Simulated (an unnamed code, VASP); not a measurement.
## La2Hg: VASP beside the unnamed code

```
Hg La
1.0
     0.00000    0.00000    6.03762
     3.93642   -3.93642    3.01881
     3.93642    3.93642   -3.01881
Hg La
2 4
Direct
  0.25000 0.00000 0.00000
  0.75000 0.00000 0.00000
  0.65800 0.50000 0.81600
  0.15800 0.18400 0.50000
  0.34200 0.50000 0.18400
  0.84200 0.81600 0.50000
```

Alike in both runs: task single point; functional LDA; k mesh 4 × 4 × 4; occupations tetrahedron; no spin polarisation.

|  | VASP | unnamed code |
| --- | --- | --- |
| version | VASP 6.6.1 | unnamed code |
| potentials or method | VASP PAW LDA potentials, release 64 (Hg, La) | PAW plane waves |
| plane-wave cutoff (eV) | 500 | 499 |
| valence electrons in the cell | 68 | 84 |

|  | VASP | unnamed code | unnamed code less VASP |
| --- | --- | --- | --- |
| gap on the k mesh at the Fermi level (eV) | none | none | - |
| pressure (GPa) | -2.7 | -2.8 | -0.14 |
| rms of the force components (eV/Å) | 0.022 | 0.026 | +0.0042 |

LDA's correlation is that of Perdew and Zunger in VASP and of Perdew and Wang (1992) in the unnamed code. Atom by atom the forces differ by 0.004 eV/Å (rms over components). A gap of «none» marks a metal or a gap that the smearing closes. VASP's potentials hold 68 valence electrons a cell and the unnamed code's 84, so a difference there can come from the potentials and not from the codes. The unnamed code's warnings: band table not solved further, tetrahedron derivatives may miss energy slope.

Neither program's run includes spin-orbit coupling.

Cost of the runs:

|  | VASP | unnamed code |
| --- | --- | --- |
| wall time | not given | 8.8 s |
| run on | 1 core | 1 thread |
| processor | Intel Xeon Platinum 8259CL (Skylake/Cascade Lake) | Arm Neoverse V2 |
| launch command | `mpirun -np 1 vasp_std > vasp.out` | `dft run input.yaml --threads 1 --pin off --max-ram 2560MiB --backend cpu --events-out ev --progress --plain --runs-dir out` |

Each run was timed once on a shared host, so it is rough. A run may also have computed things that aren't shown. The unnamed code was a development build. These times show the scale of the cost.
